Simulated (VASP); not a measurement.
# In4AgSe4 (a cell with a defect) in VASP: single point with PBEsol+D3(BJ)

Aim: the single point of In4AgSe4 (a cell with a defect) with PBEsol+D3(BJ).

Everything below comes from runs of VASP 6.6.1. Logs are shortened: lines on timing, memory, paths and dates and some standing lists are left out, and cuts for length are marked.

### 1 The cell of the first run

The cell holds a defect, 9 atoms: a = 3.954 Å, b = 3.954 Å, c = 16.310 Å, α = 90.00°, β = 90.00°, γ = 120.00°.

### 2 Single point, PBEsol+D3(BJ)

INCAR

```
PREC = Accurate
ENCUT = 400
EDIFF = 1E-6
ISMEAR = 0
SIGMA = 0.05
LREAL = False
LASPH = True
NELM = 120
ALGO = Normal
ISIF = 2
LWAVE = False
LCHARG = True
GGA = PS
IVDW = 12
LELF = True
LVHAR = True
NBANDS = 54
GGA_COMPAT = False
```

KPOINTS

```
regular mesh
0
Gamma
  9 9 2
```

POSCAR

```
In4AgSe4
1.0
    3.9535357254      0.0000000000      0.0000000000
   -1.9767678627      3.4238623729      0.0000000000
    0.0000000000      0.0000000000     16.3101746211
In Se Ag
4 4 1
Direct
    0.3333333333      0.6666666667      0.1657136180
    0.6666666667      0.3333333333      0.6657136180
    0.3333333333      0.6666666667      0.3342863820
    0.6666666667      0.3333333333      0.8342863820
    0.3333333333      0.6666666667      0.5864228331
    0.6666666667      0.3333333333      0.0864228331
    0.3333333333      0.6666666667      0.9135771669
    0.6666666667      0.3333333333      0.4135771669
    0.0000000000      0.0000000000      1.2469105002
```

Potentials or basis: VASP PAW PBE potentials, release 64 (In_d, Se, Ag).

The run is started by

```sh
cat potpaw_PBE.64/In_d/POTCAR potpaw_PBE.64/Se/POTCAR potpaw_PBE.64/Ag/POTCAR > POTCAR
mpirun -np 1 vasp_std > vasp.out
```

OUTCAR:

```text
PREC = Accurate
   ENCUT = 400
   EDIFF = 1E-6
   ISMEAR = 0
   LREAL = False
   LASPH = True
   NELM = 120
   ISIF = 2
   GGA = PS
   IVDW = 12
 IVDW          = 12

 ion  position               nearest neighbor table
   1  0.333  0.667  0.166-   6 2.62   6 2.62   6 2.62   9 2.64   9 2.64   9 2.64   3 2.75
   2  0.667  0.333  0.666-   5 2.62   5 2.62   5 2.62   4 2.75
   3  0.333  0.667  0.334-   8 2.62   8 2.62   8 2.62   9 2.69   9 2.69   9 2.69   1 2.75
   4  0.667  0.333  0.834-   7 2.62   7 2.62   7 2.62   2 2.75
   5  0.333  0.667  0.586-   2 2.62   2 2.62   2 2.62
   6  0.667  0.333  0.086-   1 2.62   1 2.62   1 2.62
   7  0.333  0.667  0.914-   4 2.62   4 2.62   4 2.62
   8  0.667  0.333  0.414-   3 2.62   3 2.62   3 2.62
   9  0.000  0.000  0.247-   1 2.64   1 2.64   1 2.64   3 2.69   3 2.69   3 2.69

  LATTYP: Found a hexagonal cell.
 ALAT       =     3.9535357254
 C/A-ratio  =     4.1254653439

  Lattice vectors:

 A1 = (   3.9535357254,   0.0000000000,   0.0000000000)
 A2 = (  -1.9767678627,   3.4238623729,   0.0000000000)
 A3 = (   0.0000000000,   0.0000000000,  16.3101746211)

Analysis of symmetry for initial positions (statically):
=====================================================================
 Subroutine PRICEL returns:
 Original cell was already a primitive cell.

 Routine SETGRP: Setting up the symmetry group for a
 hexagonal supercell.

 Subroutine GETGRP returns: Found  6 space group operations
 (whereof  6 operations were pure point group operations)
 out of a pool of 24 trial point group operations.

The static configuration has the point symmetry C_3v.

Analysis of symmetry for dynamics (positions and initial velocities):
=====================================================================
 Subroutine PRICEL returns:
 Original cell was already a primitive cell.

 Routine SETGRP: Setting up the symmetry group for a
 hexagonal supercell.

 Subroutine GETGRP returns: Found  6 space group operations
 (whereof  6 operations were pure point group operations)
 out of a pool of 24 trial point group operations.

The dynamic configuration has the point symmetry C_3v.

 Subroutine INISYM returns: Found  6 space group operations
 (whereof  6 operations are pure point group operations),
 and found     1 'primitive' translations

----------------------------------------------------------------------------------------

                                     Primitive cell

  volume of cell :     220.7804

  direct lattice vectors                    reciprocal lattice vectors
     3.953535725  0.000000000  0.000000000     0.252938147  0.146033907  0.000000000
    -1.976767863  3.423862373  0.000000000     0.000000000  0.292067814  0.000000000
     0.000000000  0.000000000 16.310174621     0.000000000  0.000000000  0.061311422

  length of vectors
     3.953535725  3.953535725 16.310174621     0.292067814  0.292067814  0.061311422

  position of ions in fractional coordinates (direct lattice)
     0.333333333  0.666666667  0.165713618
     0.666666667  0.333333333  0.665713618
     0.333333333  0.666666667  0.334286382
     0.666666667  0.333333333  0.834286382
     0.333333333  0.666666667  0.586422833
     0.666666667  0.333333333  0.086422833
     0.333333333  0.666666667  0.913577167
     0.666666667  0.333333333  0.413577167
     0.000000000  0.000000000  0.246910500

  ion indices of the primitive-cell ions
   primitive index   ion index
                 1           1
                 2           2
                 3           3
                 4           4
                 5           5
                 6           6
                 7           7
                 8           8
                 9           9

----------------------------------------------------------------------------------------

 KPOINTS: regular mesh

Automatic generation of k-mesh.
 Grid dimensions read from file:
 generate k-points for:    9    9    2

 Generating k-lattice:

  Cartesian coordinates                     Fractional coordinates (reciprocal lattice)
     0.028104239  0.016225990  0.000000000     0.111111111  0.000000000  0.000000000
     0.000000000  0.032451979  0.000000000     0.000000000  0.111111111  0.000000000
     0.000000000  0.000000000  0.030655711     0.000000000  0.000000000  0.500000000

  Length of vectors
     0.032451979  0.032451979  0.030655711

  Shift w.r.t. Gamma in fractional coordinates (k-lattice)
     0.000000000  0.000000000  0.000000000

 Subroutine IBZKPT returns following result:
 ===========================================

 Found     24 irreducible k-points:

 Following reciprocal coordinates:
            Coordinates               Weight
  0.000000  0.000000  0.000000      1.000000
  0.111111 -0.000000  0.000000      6.000000
  0.222222  0.000000  0.000000      6.000000
  0.333333  0.000000  0.000000      6.000000
  0.444444  0.000000  0.000000      6.000000
  0.111111  0.111111  0.000000      6.000000
[... 16 lines left out ...]
  0.333333  0.222222  0.500000     12.000000
  0.333333  0.333333  0.500000      2.000000
   k-points           NKPTS =     24   k-points in BZ     NKDIM =     24   number of bands    NBANDS=     54
   number of dos      NEDOS =    301   number of ions     NIONS =      9
   total plane-waves  NPLWV =  84672
   dimension x,y,z NGX =    28 NGY =   28 NGZ =  108
   dimension x,y,z NGXF=    56 NGYF=   56 NGZF=  216
   ions per type =               4   4   1
   NGX,Y,Z   is equivalent  to a cutoff of  11.77, 11.77, 11.01 a.u.
   NGXF,Y,Z  is equivalent  to a cutoff of  23.55, 23.55, 22.02 a.u.
 SYSTEM =  unknown system
   PREC   = accura    normal or accurate (medium, high low for compatibility)
   ISTART =      0    job   : 0-new  1-cont  2-samecut
   ICHARG =      2    charge: 1-file 2-atom 10-const
   ISPIN  =      1    spin polarized calculation?
   LNONCOLLINEAR =      F non collinear calculations
   LSORBIT =      F    spin-orbit coupling
   LASPH  =      T    aspherical Exc in radial PAW
   ENCUT  =  400.0 eV  29.40 Ry    5.42 a.u.   6.45  6.45 26.60*2*pi/ulx,y,z
   NELM   =    120;   NELMIN=  2; NELMDL= -5     # of ELM steps
   EDIFF  = 0.1E-05   stopping-criterion for ELM
   LREAL  =      F    real-space projection
   EDIFFG = 0.1E-04   stopping-criterion for IOM
   NSW    =      0    number of steps for IOM
   IBRION =     -1    ionic relax: 0-MD 1-quasi-New 2-CG
   NFREE  =      0    steps in history (QN), initial steepest desc. (CG)
   ISIF   =      2    stress and relaxation
   ISYM   =      2    0-nonsym 1-usesym 2-fastsym
   POTIM  = 0.5000    time-step for ionic-motion
   TEBEG  =    0.0;   TEEND  =   0.0 temperature during run
   PSTRESS=    0.0 pullay stress
   NELECT =      87.0000    total number of electrons
   NUPDOWN=      -1.0000    fix difference up-down
   EMIN   =  10.00;   EMAX   =-10.00  energy-range for DOS
   EFERMI =   0.00;   METHOD = LEGACY
   ISMEAR =     0;   SIGMA  =   0.05  broadening in eV -4-tet -1-fermi 0-gaus
   EFERMI_NEDOS =   21; number of points for ismear=-14 and -15
   IALGO  =     38    algorithm
   IMIX   =      4    mixing-type and parameters
     AMIX     =   0.40;   BMIX     =  1.00
     AMIX_MAG =   1.60;   BMIX_MAG =  1.00
  volume/ion in A,a.u.               =      24.53       165.54
  Fermi-wavevector in a.u.,A,eV,Ry     =   1.200221  2.268088 19.599592  1.440529
  Thomas-Fermi vector in A             =   2.336062
   LORBIT       =      0    0 simple, 1 ext, 2 COOP (PROOUT), +10 PAW based schemes
   GGA     = PS    functional components
   LHFCALC =     F    Hartree Fock is set to
   AEXX    =    0.0000 exact exchange contribution
   IVDW    =    12    specifies the selected vdW correction
   LEPSILON=     F    determine dielectric tensor
   LRPA    =     F    only Hartree local field effects (RPA)
 non-spin polarized calculation
 Gauss-broadening in eV      SIGMA  =   0.05
  energy-cutoff  :      400.00
  volume of cell :      220.78
 maximum number of plane-waves:      4062
 NGX is ok and might be reduce to    28

 number of electron      87.0000035 magnetization

 Free energy of the ion-electron system (eV)
  ---------------------------------------------------
  ext. energy  EPLUGINS =         0.00000000
  ---------------------------------------------------
  free energy    TOTEN  =       -32.56302170 eV

  energy without entropy =      -32.56023394  energy(sigma->0) =      -32.56162782

 E-fermi :   5.7949     XC(G=0):  -9.9480

 val. band max:        5.7750815114   @ k =   0.3333   0.1111   0.5000
 cond. band min:       5.8176272437   @ k =   0.3333   0.0000   0.5000
 fundamental gap:      0.0425457323
 Fermi energy:         5.7948691178

 k-point     1 :       0.0000    0.0000    0.0000
  band No.  band energies     occupation
      1      -9.7480      2.00000
      2      -9.5677      2.00000
      3      -9.5677      2.00000
      4      -9.4305      2.00000
      5      -9.4305      2.00000
      6      -9.3526      2.00000
[... 46 lines left out ...]
     53      10.8093      0.00000
     54      10.8094      0.00000

 k-point     2 :       0.1111   -0.0000    0.0000
  band No.  band energies     occupation
      1      -9.7444      2.00000
      2      -9.6080      2.00000
      3      -9.5663      2.00000
      4      -9.4815      2.00000
      5      -9.4179      2.00000
      6      -9.3677      2.00000
[... 46 lines left out ...]
     53      10.4174      0.00000
     54      10.7479      0.00000
[... 1195 lines left out ...]
     53      10.5914      0.00000
     54      11.5782      0.00000

 k-point    24 :       0.3333    0.3333    0.5000
  band No.  band energies     occupation
      1      -9.8604      2.00000
      2      -9.6989      2.00000
      3      -9.6662      2.00000
      4      -9.6009      2.00000
      5      -9.4117      2.00000
      6      -9.3712      2.00000
[... 46 lines left out ...]
     53      11.3617      0.00000
     54      12.1077      0.00000

------------------------ aborting loop because EDIFF is reached ----------------------------------------

 Edisp (eV)   -3.16650

 E8    (eV) :    -2.1527

  FORCE on cell =-STRESS in cart. coord.  units (eV):
  Direction    XX          YY          ZZ          XY          YZ          ZX
  --------------------------------------------------------------------------------------
  -------------------------------------------------------------------------------------
  Total       6.12498     6.12498     8.03856     0.00000     0.00000    -0.00000
  in kB      44.44823    44.44823    58.33485     0.00000     0.00000    -0.00000
  external pressure =       49.08 kB  Pullay stress =        0.00 kB

 VOLUME and BASIS-vectors are now :
 -----------------------------------------------------------------------------
  energy-cutoff  :      400.00
  volume of cell :      220.78
      direct lattice vectors                 reciprocal lattice vectors
     3.953535725  0.000000000  0.000000000     0.252938147  0.146033907  0.000000000
    -1.976767863  3.423862373  0.000000000     0.000000000  0.292067814  0.000000000
     0.000000000  0.000000000 16.310174621     0.000000000  0.000000000  0.061311422

 POSITION                                       TOTAL-FORCE (eV/Angst)
 -----------------------------------------------------------------------------------
     -0.00000      2.28257      2.70282        -0.000000      0.000000     -1.819240
      1.97677      1.14129     10.85791        -0.000000     -0.000000      0.027252
     -0.00000      2.28257      5.45227         0.000000     -0.000000      1.588529
      1.97677      1.14129     13.60736         0.000000     -0.000000     -0.033712
     -0.00000      2.28257      9.56466         0.000000     -0.000000     -0.091548
      1.97677      1.14129      1.40957        -0.000000     -0.000000     -0.876929
     -0.00000      2.28257     14.90060        -0.000000      0.000000      0.101528
      1.97677      1.14129      6.74552         0.000000      0.000000      0.769454
      0.00000      0.00000      4.02715        -0.000000     -0.000000      0.334665
 -----------------------------------------------------------------------------------
    total drift:                                0.000000     -0.000000      0.000285

  FREE ENERGIE OF THE ION-ELECTRON SYSTEM (eV)
  ---------------------------------------------------
  free  energy   TOTEN  =       -35.7295234014 eV

  energy  without entropy=      -35.7267356387  energy(sigma->0) =      -35.72812952
```

Wall time 3.5 min (1 thread of Intel Xeon 8481C, shared host); peak memory 0.38 GiB.

What came out:

```yaml
Free_energy: -35.7295 eV
Pressure: 4.9 GPa
Largest_force: 1.819 eV/Å
Band_gap_on_the_k_mesh: zero (an odd number of electrons rules out a gap without spin polarisation)
Dispersion_energy_per_atom: -0.352 eV
```

Forces on the atoms (eV/Å):
```
In   0.000  0.000 -1.819
In   0.000  0.000  0.027
In   0.000  0.000  1.589
In   0.000  0.000 -0.034
Se   0.000  0.000 -0.092
Se   0.000  0.000 -0.877
Se   0.000  0.000  0.102
Se   0.000  0.000  0.769
Ag   0.000  0.000  0.335
```

Stress tensor (GPa, compression positive):
```
4.44 0.00 0.00
0.00 4.44 0.00
0.00 0.00 5.83
```

Caveat: the PAW data sets were made with another functional, which shifts forces and pressure a little; spin-orbit coupling is left out, which moves the levels of the heavy elements; an odd number of electrons without spin polarisation forces a metal; a magnetic or distorted state may lie lower.

The gap in the log of VASP goes by the Fermi energy; the results here count the filled bands.